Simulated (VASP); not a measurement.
# Zn in VASP: further runs, part 3 of 3

VASP 6.6.1. The steps go on from the part before.

## 7. Single point, PBEsol

The input, INCAR:

```
PREC = Accurate
ENCUT = 500
EDIFF = 1E-6
ISMEAR = 0
SIGMA = 0.1
LREAL = F
LASPH = T
NELM = 120
ALGO = Normal
ISIF = 2
LWAVE = F
LCHARG = F
GGA = PS
NBANDS = 12
GGA_COMPAT = F
```

The input, KPOINTS:

```
regular mesh
0
Gamma
  9 9 9
```

The input, POSCAR:

```
Zn
1.0
    1.4831705350      0.8563089077      1.9152613313
   -1.4831705350      0.8563089077      1.9152613313
    0.0000000000     -1.7126178152      1.9152613313
Zn
1
Direct
    0.0000000000      0.0000000000      0.0000000000
```

Potentials or basis: VASP PAW PBE potentials, release 64 (Zn).

Started as:

```sh
> cat potpaw_PBE.64/Zn/POTCAR > POTCAR
> mpirun -np 1 vasp_std > vasp.out
```

OUTCAR:

```text
PREC = Accurate
   ENCUT = 500
   EDIFF = 1E-6
   ISMEAR = 0
   LREAL = F
   LASPH = T
   NELM = 120
   ISIF = 2
   GGA = PS

 ion  position               nearest neighbor table
   1  0.000  0.000  0.000-

  LATTYP: Found a trigonal (rhomboedric) cell.
 ALAT       =     2.5692967420
 COS(alpha) =     0.3335253405

  Lattice vectors:

 A1 = (   1.4831705350,   0.8563089077,   1.9152613313)
 A2 = (  -1.4831705350,   0.8563089077,   1.9152613313)
 A3 = (   0.0000000000,  -1.7126178152,   1.9152613313)

Analysis of symmetry for initial positions (statically):
=====================================================================
 Subroutine PRICEL returns:
 Original cell was already a primitive cell.

 Routine SETGRP: Setting up the symmetry group for a
 trigonal (rhombohedral) supercell.

 Subroutine GETGRP returns: Found 12 space group operations
 (whereof 12 operations were pure point group operations)
 out of a pool of 12 trial point group operations.

The static configuration has the point symmetry D_3d.

[... 165 lines left out ...]
 k-point     1 :       0.0000    0.0000    0.0000
  band No.  band energies     occupation
      1      -7.5156      2.00000
      2      -4.9372      2.00000
      3      -4.9372      2.00000
      4      -4.1314      2.00000
      5      -4.0281      2.00000
      6      -4.0281      2.00000
      7      19.1997      0.00000
      8      19.1997      0.00000
      9      19.6792      0.00000
     10      22.2344      0.00000
     11      22.2344      0.00000
     12      25.3949      0.00000
[... 331 lines left out ...]
 k-point    24 :       0.4444    0.4444   -0.0000
  band No.  band energies     occupation
      1      -5.3122      2.00000
      2      -5.2358      2.00000
      3      -3.9790      2.00000
      4      -3.8801      2.00000
      5      -3.6536      2.00000
      6       1.1031      2.00000
      7       6.7501      0.00000
      8       8.9988      0.00000
      9      13.3252      0.00000
     10      15.9094      0.00000
     11      20.4076      0.00000
     12      35.5319      0.00000

 [... further k-points ...]

------------------------ aborting loop because EDIFF is reached ----------------------------------------

  FORCE on cell =-STRESS in cart. coord.  units (eV):
  Direction    XX          YY          ZZ          XY          YZ          ZX
  --------------------------------------------------------------------------------------
  -------------------------------------------------------------------------------------
  Total       -0.1989290     -0.1989290      0.9863847      0.0000000      0.0000000      0.0000000
  in kB      -21.8377482    -21.8377482    108.2819452      0.0000000      0.0000000      0.0000000
  external PRESSURE =      21.5354829 kB  Pullay stress =       0.0000000 kB

 VOLUME and BASIS-vectors are now :
 -----------------------------------------------------------------------------
  energy-cutoff  :      500.00
  volume of cell :       14.59
      direct lattice vectors                 reciprocal lattice vectors
     1.483170535  0.856308908  1.915261331     0.337115651  0.194633812  0.174040653
    -1.483170535  0.856308908  1.915261331    -0.337115651  0.194633812  0.174040653
     0.000000000 -1.712617815  1.915261331     0.000000000 -0.389267623  0.174040653

 POSITION                                       TOTAL-FORCE (eV/Angst)
 -----------------------------------------------------------------------------------
      0.00000      0.00000      0.00000         0.000000     -0.000000      0.000000
 -----------------------------------------------------------------------------------
    total drift:                               -0.000000     -0.000000      0.000000

  FREE ENERGIE OF THE ION-ELECTRON SYSTEM (eV)
  ---------------------------------------------------
  free  energy   TOTEN  =        -1.5161832631 eV

  energy  without entropy=       -1.5150662774  energy(sigma->0) =       -1.51562477
```

OSZICAR:

```text
N       E                     dE             d eps       ncg     rms          rms(c)
DAV:   1     0.411451624775E+02    0.41145E+02   -0.63085E+03  2108   0.155E+03
DAV:   2    -0.474426618668E+00   -0.41620E+02   -0.38986E+02  2080   0.210E+02
DAV:   3    -0.166726896277E+01   -0.11928E+01   -0.11914E+01  2420   0.358E+01
DAV:   4    -0.166985552850E+01   -0.25866E-02   -0.25865E-02  2208   0.160E+00
DAV:   5    -0.166985730778E+01   -0.17793E-05   -0.17791E-05  2384   0.414E-02    0.323E+00
DAV:   6    -0.152720938309E+01    0.14265E+00   -0.80584E-01  2468   0.181E+01    0.227E+00
DAV:   7    -0.151955572888E+01    0.76537E-02   -0.16085E-02  2236   0.251E+00    0.117E+00
DAV:   8    -0.151619655915E+01    0.33592E-02   -0.11639E-03  2724   0.492E-01    0.298E-02
DAV:   9    -0.151618477974E+01    0.11779E-04   -0.12717E-04  3096   0.191E-01    0.266E-02
DAV:  10    -0.151618335790E+01    0.14218E-05   -0.12215E-05  2148   0.612E-02    0.148E-03
DAV:  11    -0.151618326307E+01    0.94838E-07   -0.14424E-07  1212   0.598E-03
   1 F= -.15161833E+01 E0= -.15156248E+01  d E =-.111699E-02
```

stdout:

```text
POSCAR found type information on POSCAR Zn
 POSCAR found :  1 types and       1 ions
 scaLAPACK will be used
 -----------------------------------------------------------------------------
|                                                                             |
|                                                                             |
|     You enforced a specific xc type in the INCAR file but a different       |
|     I HOPE YOU KNOW WHAT YOU ARE DOING!                                     |
|                                                                             |
 -----------------------------------------------------------------------------

 LDA part: xc-table for (Slater+PW92), standard interpolation
 POSCAR, INCAR and KPOINTS ok, starting setup
 FFT: planning ... GRIDC
 FFT: planning ... GRID_SOFT
 FFT: planning ... GRID
 WAVECAR not read
 entering main loop
```

It took 14 s on 1 thread of Intel Xeon (Emerald Rapids), shared host; peak memory 0.13 GiB.

Results:

| Item | Value |
| --- | --- |
| Free energy | -1.5162 eV |
| Pressure | 2.2 GPa |
| Band gap on the k mesh | zero (bands 6 and 7 overlap by 3.25 eV) |

Levels at points of the mesh, in eV from the Fermi level:
| k point | band 3 | band 4 | band 5 | band 6 | band 7 | band 8 | band 9 | band 10 |
| --- | --- | --- | --- | --- | --- | --- | --- | --- |
| (0.00, 0.00, 0.00) | -8.07 | -7.26 | -7.16 | -7.16 | 16.07 | 16.07 | 16.55 | 19.10 |

Caveat: the stress differs along the axes, from -2 to 11 GPa; the PAW data sets were made with another functional, which shifts forces and pressure a little.

## 8. The runs side by side

| task | cell | k mesh | cutoff (eV) | gap on the mesh (eV) | pressure (GPa) | relaxed volume (Å³/atom) |
| --- | --- | --- | --- | --- | --- | --- |
| single point | a = 6.031 Å, angles 74.6°, 12 atoms, atomic positions A | 9 × 9 × 9 | 520 | none | 0.4 | - |
| single point | a = 2.585 Å, angles 106.1°, 1 atom, atomic positions B | 9 × 9 × 9 | 520 | none | 0.3 | - |
| single point | a = 4.011, b = 4.011, c = 3.340 Å, angles 90.0, 90.0, 120.0°, 3 atoms, atomic positions C | 6 × 6 × 4 | 520 | none | 0.4 | - |
| relaxation of cell and atoms | relaxed from a = 2.569 Å, angles 102.6°, 1 atom, atomic positions B | 9 × 9 × 9 | 600 | none | 0.1 | 14.75 |
| relaxation of cell and atoms | relaxed from a = 2.585 Å, angles 106.1°, 1 atom, atomic positions B | 24 × 24 × 24 | 600 | none | 0.0 | 14.50 |
| single point | a = 2.569 Å, angles 70.5°, 1 atom, atomic positions B | 9 × 9 × 9 | 500 | none | 2.2 | - |

Alike in all rows: level PBEsol; potentials or basis VASP PAW PBE potentials, release 64 (Zn); no spin polarisation; smearing gaussian 0.1 eV.

Caveats: some runs use coarse meshes; the PAW data sets were made with another functional, which shifts forces and pressure a little; the stress differs along the axes, from -2 to 11 GPa (at least some runs).

Total energies depend on the potentials used, so only differences within one code and one set of settings carry meaning.
